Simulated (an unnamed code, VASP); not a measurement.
## Al3SiNi: VASP beside the unnamed code

```
Al Si Ni
1.0
     3.78687    0.00000    0.00000
     0.00000    3.78687    0.00000
     0.00000    0.00000    6.19872
Al Si Ni
3 1 1
Direct
  0.50000 0.00000 0.66181
  0.00000 0.50000 0.66181
  0.50000 0.50000 0.35234
  0.50000 0.50000 0.96282
  0.00000 0.00000 0.91012
```

Alike in both runs: task relaxation of cell and atoms; functional PBE; k mesh 10 × 10 × 6; occupations gaussian, width 0.1 eV; no spin polarisation.

|  | VASP | unnamed code |
| --- | --- | --- |
| version | VASP 6.6.1 | unnamed code |
| potentials or method | VASP PAW PBE potentials, release 64 (Al, Si, Ni) | scalar-relativistic, plane waves, PAW |
| plane-wave cutoff (eV) | 600 | 420 |
| valence electrons in the cell | 23 | 31 |

The unnamed code gave:

```
gap on the k mesh at the Fermi level, each at its own relaxed structure (eV)  : none
relaxed volume (Å³/atom)                                                      : 17.82
relaxed length of the cell vector where the two differ most in proportion (Å) : 6.223
```

Task: What did VASP give for the same quantities?

Result: gap on the k mesh at the Fermi level, each at its own relaxed structure (eV): none; relaxed volume (Å³/atom): 17.83; relaxed length of the cell vector where the two differ most in proportion (Å): 6.216.

A gap of «none» marks a metal or a gap that the smearing closes. VASP's potentials hold 23 valence electrons a cell and the unnamed code's 31, so a difference there can come from the potentials and not from the codes.

Cost of the runs:

- unnamed code: 35 s of wall time on 1 thread of an Intel Xeon 6975P-C (Granite Rapids), started by `dft run input.yaml --threads 1 --pin off --max-ram 2560MiB --backend cpu --events-out ev --progress --plain --runs-dir out`.

Each time is that of a single run on a host shared with other jobs, which can slow it. The unnamed code's time covers its whole relaxation, of 4 steps. The unnamed code was a development build.
